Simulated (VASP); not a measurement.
# Hf8HO15 (a cell with a defect) in VASP: a series of runs

Hf8HO15 (a cell with a defect) is run at these levels: r2SCAN, LDA, PBE; tasks: single point.

Program: VASP 6.6.1. These are calculated values, not measurements. Logs are shortened: lines on timing, memory, paths and dates and some standing lists are left out, and cuts for length are marked.

## 1. The cell of the first run

The cell holds a defect, 24 atoms: a = 7.471 Å, b = 6.784 Å, c = 7.336 Å, α = 63.75°, β = 65.72°, γ = 61.72°.

## 2. Single point, r2SCAN

File POSCAR:

```
Hf8HO15
1.0
   -0.8929106187      5.2124939765      5.2775973300
    4.2687115496      0.0000000000      5.2725637241
    5.1616221682      5.2124939765     -0.0050336059
Hf O H
8 15 1
Direct
    0.4331882084      0.2682204033      0.0159559592
    0.9438637514      0.7648179882      0.5138752613
    0.0040948617      0.7745152557      0.9542926419
    0.5113768069      0.2681076876      0.4486996548
    0.0568995396      0.2318097916      0.4919219641
    0.5721376972      0.7359668114      0.9859050672
    0.4851816177      0.7181998715      0.5677316681
    0.9798156829      0.2317141353      0.0604344200
    0.1361184686      0.8438464330      0.6039495121
    0.6284747794      0.3530586848      0.1165910847
    0.1017620415      0.4157530337      0.1550825052
    0.5973550652      0.9174710406      0.6429844296
    0.3647686547      0.6525041465      0.8936704249
    0.8573447181      0.1585380043      0.4013686743
    0.4018921470      0.0731921787      0.3618552862
    0.9118784125      0.5768514505      0.8343052358
    0.3026211781      0.0332363545      0.0494311477
    0.7987236365      0.5353911535      0.5352184746
    0.0361855744      0.1254652617      0.8054630801
    0.2024278960      0.4648320389      0.4556673734
    0.6934120624      0.9776892273      0.9531699612
    0.4668433083      0.3827482514      0.6810026838
    0.9540116865      0.8827288167      0.1983561927
    0.5299235960      0.6225332402      0.3083382596
```

File INCAR.step1:

```
SYSTEM = Hf8HO15
  PREC = Accurate
  ENCUT = 580
  ISMEAR = -1
  SIGMA = 0.01
  LREAL = .False.
  LASPH = .True.
  NELM = 120
  NELECT = 172.0
  NBANDS = 104
  GGA = PE
  ALGO = Normal
  EDIFF = 1E-5
  LWAVE = .True.
  LCHARG = .False.
  GGA_COMPAT = .False.
```

File INCAR.step2:

```
SYSTEM = Hf8HO15
  PREC = Accurate
  ENCUT = 580
  EDIFF = 1E-6
  ISMEAR = -1
  SIGMA = 0.01
  LREAL = .False.
  LASPH = .True.
  NELM = 120
  ALGO = Normal
  ISIF = 2
  LWAVE = .False.
  LCHARG = .False.
  METAGGA = R2SCAN
  LMIXTAU = .True.
  NELECT = 172.0
  NBANDS = 104
  ISTART = 1
  GGA_COMPAT = .False.
```

File KPOINTS:

```
Automatic mesh
0
Gamma
  1 1 1
  0.25 0.25 0.25
```

Potentials or basis: VASP PAW PBE potentials, release 64 (Hf_pv, O, H).

On the command line:

```sh
cat potpaw_PBE.64/Hf_pv/POTCAR potpaw_PBE.64/O/POTCAR potpaw_PBE.64/H/POTCAR > POTCAR
cp INCAR.step1 INCAR
mpirun -np 1 vasp_std > vasp.out
cp INCAR.step2 INCAR
mpirun -np 1 vasp_std > vasp.out
```

OUTCAR:

```text
SYSTEM = Hf8HO15
   PREC = Accurate
   ENCUT = 580
   EDIFF = 1E-6
   ISMEAR = -1
   LREAL = .False.
   LASPH = .True.
   NELM = 120
   ISIF = 2
   METAGGA = R2SCAN
   NELECT = 172.0
   ISTART = 1

 ion  position               nearest neighbor table
   1  0.433  0.268  0.016-  21 2.08  17 2.12  11 2.16  22 2.17  13 2.22  10 2.25  15 2.25   6 3.34
                             8 3.38   7 3.39   3 3.42   4 3.46   5 3.46   6 3.68
   2  0.944  0.765  0.514-  23 2.07  16 2.09  20 2.10   9 2.15  18 2.21  12 2.23  14 2.26   5 3.37
                             4 3.42   6 3.43   7 3.44   8 3.45   3 3.47   5 3.57
   3  0.004  0.775  0.954-  23 2.06  21 2.06  11 2.16  19 2.22   9 2.26  13 2.32  16 2.34   6 3.27
                             1 3.42   8 3.43   5 3.47   2 3.47   8 3.49   7 3.52
   4  0.511  0.268  0.449-  22 2.02  20 2.04  12 2.10  10 2.13  24 2.21  15 2.24  14 2.24   5 3.40
                             2 3.42   7 3.43   1 3.46   8 3.47   6 3.52   7 3.52
   5  0.057  0.232  0.492-  19 2.04  18 2.09  14 2.17  11 2.18  20 2.18   9 2.23  15 2.23   2 3.37
                             4 3.40   8 3.44   7 3.45   1 3.46   3 3.47   2 3.57
   6  0.572  0.736  0.986-  24 2.07  21 2.11  17 2.13  10 2.22  12 2.23  16 2.23  13 2.28   3 3.27
                             8 3.33   1 3.34   2 3.43   7 3.45   4 3.52   1 3.68
   7  0.485  0.718  0.568-  18 2.03  13 2.10  22 2.10  24 2.13  15 2.15  12 2.22   9 2.26   1 3.39
                             4 3.43   2 3.44   5 3.45   6 3.45   3 3.52   4 3.52
   8  0.980  0.232  0.060-  19 2.11  17 2.12  16 2.15  14 2.19  23 2.20  10 2.26  11 2.29   6 3.33
                             1 3.38   3 3.43   5 3.44   2 3.45   4 3.47   3 3.49
   9  0.136  0.844  0.604-   2 2.15   5 2.23   3 2.26   7 2.26
  10  0.628  0.353  0.117-   4 2.13   6 2.22   1 2.25   8 2.26
  11  0.102  0.416  0.155-   1 2.16   3 2.16   5 2.18   8 2.29
  12  0.597  0.917  0.643-   4 2.10   7 2.22   6 2.23   2 2.23
  13  0.365  0.653  0.894-   7 2.10   1 2.22   6 2.28   3 2.32
  14  0.857  0.159  0.401-   5 2.17   8 2.19   4 2.24   2 2.26
  15  0.402  0.073  0.362-   7 2.15   5 2.23   4 2.24   1 2.25
  16  0.912  0.577  0.834-   2 2.09   8 2.15   6 2.23   3 2.34
  17  0.303  0.033  0.049-   1 2.12   8 2.12   6 2.13
  18  0.799  0.535  0.535-   7 2.03   5 2.09   2 2.21
  19  0.036  0.125  0.805-   5 2.04   8 2.11   3 2.22
  20  0.202  0.465  0.456-   4 2.04   2 2.10   5 2.18
  21  0.693  0.978  0.953-   3 2.06   1 2.08   6 2.11
  22  0.467  0.383  0.681-   4 2.02   7 2.10   1 2.17
  23  0.954  0.883  0.198-   3 2.06   2 2.07   8 2.20
  24  0.530  0.623  0.308-   6 2.07   7 2.13   4 2.21

  LATTYP: Found a base centered monoclinic cell.
 ALAT       =    10.3232492453
 B/A-ratio  =     1.0098552990
 C/A-ratio  =     0.6571515134
 COS(beta)  =    -0.6284796799

  Lattice vectors:

 A1 = (  -5.1616221683,   5.2124939765,   0.0050336059)
 A2 = (  -5.1616221682,  -5.2124939765,   0.0050336059)
 A3 = (   4.2687115496,   0.0000000000,   5.2725637241)

Analysis of symmetry for initial positions (statically):
=====================================================================
 Subroutine PRICEL returns:
 Original cell was already a primitive cell.

 Routine SETGRP: Setting up the symmetry group for a
 base centered monoclinic supercell.

 Subroutine GETGRP returns: Found  1 space group operations
 (whereof  1 operations were pure point group operations)
 out of a pool of  4 trial point group operations.

The static configuration has the point symmetry C_1 .

Analysis of symmetry for dynamics (positions and initial velocities):
=====================================================================
 Subroutine PRICEL returns:
 Original cell was already a primitive cell.

 Routine SETGRP: Setting up the symmetry group for a
 base centered monoclinic supercell.

 Subroutine GETGRP returns: Found  1 space group operations
 (whereof  1 operations were pure point group operations)
 out of a pool of  4 trial point group operations.

The dynamic configuration has the point symmetry C_1 .

 Subroutine INISYM returns: Found  1 space group operations
 (whereof  1 operations are pure point group operations),
 and found     1 'primitive' translations

----------------------------------------------------------------------------------------

                                     Primitive cell

  volume of cell :     283.9399

  direct lattice vectors                    reciprocal lattice vectors
    -0.892910619  5.212493977  5.277597330    -0.096792351  0.095923372  0.078363895
     4.268711550  0.000000000  5.272563724     0.096977163 -0.095923372  0.111147536
     5.161622168  5.212493977 -0.005033606     0.096792351  0.095923372 -0.078363895

  length of vectors
     7.471306205  6.783938865  7.335697799     0.157197178  0.175953511  0.157197178

  position of ions in fractional coordinates (direct lattice)
     0.433188208  0.268220403  0.015955959
     0.943863751  0.764817988  0.513875261
     0.004094862  0.774515256  0.954292642
     0.511376807  0.268107688  0.448699655
     0.056899540  0.231809792  0.491921964
     0.572137697  0.735966811  0.985905067
[... 16 lines left out ...]
     0.954011687  0.882728817  0.198356193
     0.529923596  0.622533240  0.308338260

  ion indices of the primitive-cell ions
   primitive index   ion index
                 1           1
                 2           2
                 3           3
                 4           4
                 5           5
                 6           6
[... 16 lines left out ...]
                23          23
                24          24

----------------------------------------------------------------------------------------

 KPOINTS: Automatic mesh

Automatic generation of k-mesh.
 Grid dimensions read from file:
 generate k-points for:    1    1    1

 Generating k-lattice:

  Cartesian coordinates                     Fractional coordinates (reciprocal lattice)
    -0.096792351  0.095923372  0.078363895     1.000000000  0.000000000  0.000000000
     0.096977163 -0.095923372  0.111147536    -0.000000000  1.000000000  0.000000000
     0.096792351  0.095923372 -0.078363895     0.000000000  0.000000000  1.000000000

  Length of vectors
     0.157197178  0.175953511  0.157197178

  Shift w.r.t. Gamma in fractional coordinates (k-lattice)
     0.250000000  0.250000000  0.250000000

 Subroutine IBZKPT returns following result:
 ===========================================

 Found      2 irreducible k-points:

 Following reciprocal coordinates:
            Coordinates               Weight
  0.250000  0.250000  0.250000      2.000000
  0.000000 -0.250000 -0.000000      2.000000
   k-points           NKPTS =      2   k-points in BZ     NKDIM =      2   number of bands    NBANDS=    104
   number of dos      NEDOS =    301   number of ions     NIONS =     24
   total plane-waves  NPLWV = 194400
   dimension x,y,z NGX =    60 NGY =   54 NGZ =   60
   dimension x,y,z NGXF=   120 NGYF=  108 NGZF=  120
   ions per type =               8  15   1
   NGX,Y,Z   is equivalent  to a cutoff of  13.35, 13.23, 13.60 a.u.
   NGXF,Y,Z  is equivalent  to a cutoff of  26.70, 26.47, 27.20 a.u.
 SYSTEM =  Hf8HO15
   PREC   = accura    normal or accurate (medium, high low for compatibility)
   ISTART =      1    job   : 0-new  1-cont  2-samecut
   ICHARG =      0    charge: 1-file 2-atom 10-const
   ISPIN  =      1    spin polarized calculation?
   LNONCOLLINEAR =      F non collinear calculations
   LSORBIT =      F    spin-orbit coupling
   LASPH  =      T    aspherical Exc in radial PAW
   ENCUT  =  580.0 eV  42.63 Ry    6.53 a.u.  14.67 13.32 14.40*2*pi/ulx,y,z
   NELM   =    120;   NELMIN=  2; NELMDL=  0     # of ELM steps
   EDIFF  = 0.1E-05   stopping-criterion for ELM
   LREAL  =      F    real-space projection
   EDIFFG = 0.1E-04   stopping-criterion for IOM
   NSW    =      0    number of steps for IOM
   IBRION =     -1    ionic relax: 0-MD 1-quasi-New 2-CG
   NFREE  =      0    steps in history (QN), initial steepest desc. (CG)
   ISIF   =      2    stress and relaxation
   ISYM   =      2    0-nonsym 1-usesym 2-fastsym
   POTIM  = 0.5000    time-step for ionic-motion
   TEBEG  =    0.0;   TEEND  =   0.0 temperature during run
   PSTRESS=    0.0 pullay stress
   NELECT =     172.0000    total number of electrons
   NUPDOWN=      -1.0000    fix difference up-down
   EMIN   =  10.00;   EMAX   =-10.00  energy-range for DOS
   EFERMI =   0.00;   METHOD = LEGACY
   ISMEAR =    -1;   SIGMA  =   0.01  broadening in eV -4-tet -1-fermi 0-gaus
   EFERMI_NEDOS =   21; number of points for ismear=-14 and -15
   IALGO  =     38    algorithm
   IMIX   =      4    mixing-type and parameters
     AMIX     =   0.40;   BMIX     =  1.00
     AMIX_MAG =   1.60;   BMIX_MAG =  1.00
  volume/ion in A,a.u.               =      11.83        79.84
  Fermi-wavevector in a.u.,A,eV,Ry     =   1.385188  2.617627 26.106138  1.918747
  Thomas-Fermi vector in A             =   2.509622
   LORBIT       =      0    0 simple, 1 ext, 2 COOP (PROOUT), +10 PAW based schemes
   METAGGA = R2SCAN    functional components
   LHFCALC =     F    Hartree Fock is set to
   AEXX    =    0.0000 exact exchange contribution
   IVDW    =     0    specifies the selected vdW correction
   LEPSILON=     F    determine dielectric tensor
   LRPA    =     F    only Hartree local field effects (RPA)
 non-spin polarized calculation
  energy-cutoff  :      580.00
  volume of cell :      283.94
 maximum number of plane-waves:      9010
 NGX is ok and might be reduce to    60
   NGX = 29   NGY = 27   NGZ = 29

 number of electron     172.0000002 magnetization

 Free energy of the ion-electron system (eV)
  ---------------------------------------------------
  ext. energy  EPLUGINS =         0.00000000
  ---------------------------------------------------
  free energy    TOTEN  =      -534.10757681 eV

  energy without entropy =     -534.10757681  energy(sigma->0) =     -534.10757681

 E-fermi :   6.8365     XC(G=0): -11.9580

 val. band max:        6.5956259491   @ k =   0.0000  -0.2500  -0.0000
 cond. band min:       7.1111265061   @ k =   0.0000  -0.2500  -0.0000
 fundamental gap:      0.5155005570
 Fermi energy:         6.8364559618

 k-point     1 :       0.2500    0.2500    0.2500
  band No.  band energies     occupation
      1     -28.2351      2.00000
      2     -28.1895      2.00000
      3     -28.1546      2.00000
      4     -28.1146      2.00000
      5     -28.1068      2.00000
      6     -28.0623      2.00000
[... 90 lines left out ...]
     97       8.6552      0.00000
     98       8.7871      0.00000

 k-point     2 :       0.0000   -0.2500   -0.0000
  band No.  band energies     occupation
      1     -28.2333      2.00000
      2     -28.1865      2.00000
      3     -28.1516      2.00000
      4     -28.1218      2.00000
      5     -28.0994      2.00000
      6     -28.0543      2.00000
[... 90 lines left out ...]
     97       8.5959      0.00000
     98       8.8612      0.00000
 [bands above 98 left out]

------------------------ aborting loop because EDIFF is reached ----------------------------------------

  FORCE on cell =-STRESS in cart. coord.  units (eV):
  Direction    XX          YY          ZZ          XY          YZ          ZX
  --------------------------------------------------------------------------------------
  -------------------------------------------------------------------------------------
  Total      -11.6686687     -4.2617581    -11.5682623      3.4306556     -0.4451557     -2.3663037
  in kB      -65.8423813    -24.0476704    -65.2758216     19.3580384     -2.5118642    -13.3522574
  external PRESSURE =     -51.7219578 kB  Pullay stress =       0.0000000 kB

 VOLUME and BASIS-vectors are now :
 -----------------------------------------------------------------------------
  energy-cutoff  :      580.00
  volume of cell :      283.94
      direct lattice vectors                 reciprocal lattice vectors
    -0.892910619  5.212493977  5.277597330    -0.096792351  0.095923372  0.078363895
     4.268711550  0.000000000  5.272563724     0.096977163 -0.095923372  0.111147536
     5.161622168  5.212493977 -0.005033606     0.096792351  0.095923372 -0.078363895

 POSITION                                       TOTAL-FORCE (eV/Angst)
 -----------------------------------------------------------------------------------
      0.84052      2.34116      3.70032        -0.420772      0.160632     -0.169110
      5.07443      7.59846      9.01130        -0.010961     -0.055668     -0.001512
      8.22822      4.99559      4.10049         0.273325     -0.130405      0.096309
      3.00388      5.00439      4.11020        -0.063721      0.004978      0.128040
      3.47784      2.86073      1.52005         0.199115     -0.020615     -0.060876
      7.71963      8.12129      6.89498         0.129738      0.299449      0.403257
[... 16 lines left out ...]
      3.94011      6.00671      9.68814        -0.095752      0.037892      0.003165
      3.77577      4.36943      6.07752         0.120813      0.059550     -0.022963
 -----------------------------------------------------------------------------------
    total drift:                               -0.000943     -0.000127      0.000809

  FREE ENERGIE OF THE ION-ELECTRON SYSTEM (eV)
  ---------------------------------------------------
  free  energy   TOTEN  =      -534.1075768125 eV

  energy  without entropy=     -534.1075768125  energy(sigma->0) =     -534.10757681
```

Wall time 11 min (1 thread of Intel Xeon 8481C, shared host); peak memory 0.53 GiB.

What came out:

```yaml
Free_energy: -534.1076 eV
Largest_force: 0.519 eV/Å
```

Forces on the atoms (eV/Å):
```
Hf  -0.421  0.161 -0.169
Hf  -0.011 -0.056 -0.002
Hf   0.273 -0.130  0.096
Hf  -0.064  0.005  0.128
Hf   0.199 -0.021 -0.061
Hf   0.130  0.299  0.403
Hf   0.036 -0.027 -0.135
Hf  -0.009 -0.050 -0.092
O    0.015 -0.021  0.093
O    0.082 -0.174 -0.231
O   -0.482 -0.099  0.157
O   -0.143 -0.012 -0.058
O   -0.237  0.068 -0.071
O   -0.065  0.066  0.027
O    0.257  0.057 -0.026
O    0.036  0.015  0.008
O    0.189 -0.142  0.246
O   -0.067  0.095  0.112
O    0.020 -0.118 -0.038
O   -0.051 -0.014 -0.168
O    0.086 -0.168 -0.106
O    0.201  0.168 -0.092
O   -0.096  0.038  0.003
H    0.121  0.060 -0.023
```

Caveat: the k points lie up to 0.55 Å⁻¹ apart; the cell carries a net charge on a neutralising background, which shifts energy and pressure; the cell is charged against a uniform background, so pressure and absolute levels hang on convention; the PAW data sets were made with another functional, which shifts forces and pressure a little; spin-orbit coupling is left out, which moves the levels of the heavy elements.

## 3. Single point, LDA

File INCAR:

```
SYSTEM = Hf8HO15
  PREC = Accurate
  ENCUT = 520
  EDIFF = 1E-6
  ISMEAR = -1
  SIGMA = 0.01
  LREAL = .False.
  LASPH = .True.
  NELM = 120
  ALGO = Normal
  ISIF = 2
  LWAVE = .False.
  LCHARG = .True.
  LELF = .True.
  LVHAR = .True.
  NBANDS = 104
  NELECT = 172.0
  GGA_COMPAT = .False.
```

KPOINTS is that of step 2.

POSCAR is that of step 2.

Potentials or basis: VASP PAW LDA potentials, release 64 (Hf_pv, O, H).

On the command line:

```sh
cat potpaw_LDA.64/Hf_pv/POTCAR potpaw_LDA.64/O/POTCAR potpaw_LDA.64/H/POTCAR > POTCAR
mpirun -np 1 vasp_std > vasp.out
```

Run time: 2.3 min. Hardware: 1 thread of Intel Xeon 8481C, shared host; peak memory 0.32 GiB.

Results (log left out):

```
Free energy   : -250.0792 eV
Largest force : 0.534 eV/Å
```

Forces in eV/Å, atoms in the order of the input:
```
Hf  -0.293  0.008 -0.249
Hf   0.086 -0.144 -0.005
Hf   0.101 -0.159  0.366
Hf  -0.149  0.018 -0.013
Hf   0.065  0.073 -0.019
Hf  -0.072 -0.122  0.515
Hf   0.303  0.174 -0.119
Hf  -0.136  0.138 -0.124
O    0.086  0.011  0.068
O    0.235 -0.148 -0.100
O   -0.357 -0.176  0.089
O   -0.105  0.039 -0.126
O   -0.274  0.115 -0.042
O   -0.153 -0.014  0.049
O    0.269  0.041 -0.002
O    0.289  0.078 -0.122
O    0.081 -0.062  0.297
O   -0.074  0.093  0.148
O    0.072 -0.083 -0.118
O   -0.036 -0.009 -0.201
O    0.026 -0.057 -0.375
O    0.129  0.134  0.040
O   -0.139 -0.022  0.064
H    0.045  0.074 -0.021
```

Levels at points of the mesh, in eV from the Fermi level:
| k point | band 84 | band 85 | band 86 | band 87 | band 88 | band 89 |
| --- | --- | --- | --- | --- | --- | --- |
| (0.25, 0.25, 0.25) | -4.33 | -4.17 | -0.37 | 0.27 | 0.41 | 0.52 |

Caveat: the k points lie up to 0.55 Å⁻¹ apart; the cell carries a net charge on a neutralising background, which shifts energy and pressure; the cell is charged against a uniform background, so pressure and absolute levels hang on convention; spin-orbit coupling is left out, which moves the levels of the heavy elements.

## 4. Single point, PBE

File INCAR:

```
SYSTEM = Hf8HO15
PREC = Accurate
ENCUT = 520
EDIFF = 1E-6
ISMEAR = 0
SIGMA = 0.01
LREAL = .FALSE.
LASPH = .TRUE.
NELM = 120
ALGO = Normal
ISIF = 2
LWAVE = .FALSE.
LCHARG = .FALSE.
GGA = PE
NBANDS = 104
NELECT = 172.0
GGA_COMPAT = .FALSE.
```

KPOINTS is that of step 3.

POSCAR: that of step 3 with these lines changed.

```diff
@@ -2,5 +2,5 @@
 1.0
-   -0.8929106187      5.2124939765      5.2775973300
-    4.2687115496      0.0000000000      5.2725637241
-    5.1616221682      5.2124939765     -0.0050336059
+   -0.8929106200      5.2124939800      5.2775973300
+    4.2687115500      0.0000000000      5.2725637200
+    5.1616221700      5.2124939800     -0.0050336100
 Hf O H
```

Potentials or basis: VASP PAW PBE potentials, release 64 (Hf_pv, O, H).

On the command line:

```sh
cat potpaw_PBE.64/Hf_pv/POTCAR potpaw_PBE.64/O/POTCAR potpaw_PBE.64/H/POTCAR > POTCAR
mpirun -np 1 vasp_std > vasp.out
```

Wall time 2.2 min (1 thread of Intel Xeon 8481C, shared host); peak memory 0.4 GiB.

The run converged. Its results:

- Free energy: -229.6077 eV
- Largest force: 0.390 eV/Å

Forces on the atoms (eV/Å):
```
Hf  -0.303  0.083 -0.126
Hf   0.061 -0.126  0.079
Hf   0.080 -0.112  0.154
Hf  -0.127 -0.004  0.157
Hf   0.071  0.013 -0.093
Hf   0.103  0.217  0.308
Hf   0.036 -0.116 -0.068
Hf   0.000  0.038 -0.033
O   -0.050  0.013  0.082
O    0.054 -0.204 -0.157
O   -0.291 -0.160  0.117
O   -0.017  0.038 -0.121
O   -0.081  0.135 -0.038
O    0.006  0.028  0.033
O    0.134  0.043 -0.011
O    0.076  0.090 -0.082
O    0.087 -0.072  0.104
O   -0.106  0.096  0.056
O    0.064 -0.065 -0.007
O   -0.023 -0.052 -0.063
O    0.069 -0.129 -0.113
O    0.181  0.193 -0.127
O   -0.107 -0.008 -0.036
H    0.081  0.061 -0.013
```

Levels at points of the mesh, in eV from the Fermi level:
```csv
k point,band 83,band 84,band 85,band 86,band 87,band 88,band 89,band 90
"(0.25, 0.25, 0.25)",-4.48,-4.31,-4.14,-0.23,0.46,0.60,0.71,1.02
```

Caveat: the k points lie up to 0.55 Å⁻¹ apart; the cell carries a net charge on a neutralising background, which shifts energy and pressure; the cell is charged against a uniform background, so pressure and absolute levels hang on convention; spin-orbit coupling is left out, which moves the levels of the heavy elements.
